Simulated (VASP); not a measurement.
The system is I.

```
I
1.0
     2.01500    2.01500    2.01500
    -2.01500    2.01500    2.01500
    -2.01500   -2.01500    2.01500
I
1
Direct
  0.00000 0.00000 0.00000
```

- Program: VASP 6.6.1
- Task: relaxation of cell and atoms
- Functional: PBE
- Potentials or basis: VASP PAW PBE potentials, release 64 (I)
- Cutoff: 600 eV
- k mesh: 15 × 15 × 15
- Occupations: fermi-dirac, width 0.02 eV
- Spin: no spin polarisation

At the start: pressure 2.7 GPa; volume 32.73 Å³/atom.

Question: Where does the relaxation end?

Answer: Over 3 steps the energy falls by 23.0 meV/atom and the volume is 35.79 Å³/atom (+9.4 %); space group Im-3m (No. 229, to 0.1 Å) before and after.

The path:
```tsv
step	energy change (eV)	largest force (eV/Å)	pressure (GPa)	volume (Å³)
1	0.0000	0.0000	2.67	32.73
2	-0.0227	0.0000	0.26	35.38
3	-0.0230	0.0000	-0.02	35.79
```

Final structure:
```
I
1.0
     2.07601    2.07601    2.07601
    -2.07601    2.07601    2.07601
    -2.07601   -2.07601    2.07601
I
1
Direct
  0.00000 0.00000 0.00000
```

Caveat: an odd number of electrons without spin polarisation forces a metal; a magnetic or distorted state may lie lower.

The PBE cell relaxation behind this needed 31 s (wall time) on one MPI rank of Intel Xeon 6975P-C (Granite Rapids). Launch command: `mpirun -np 1 vasp_std > vasp.out`. The host was shared with other jobs, which can slow a run.
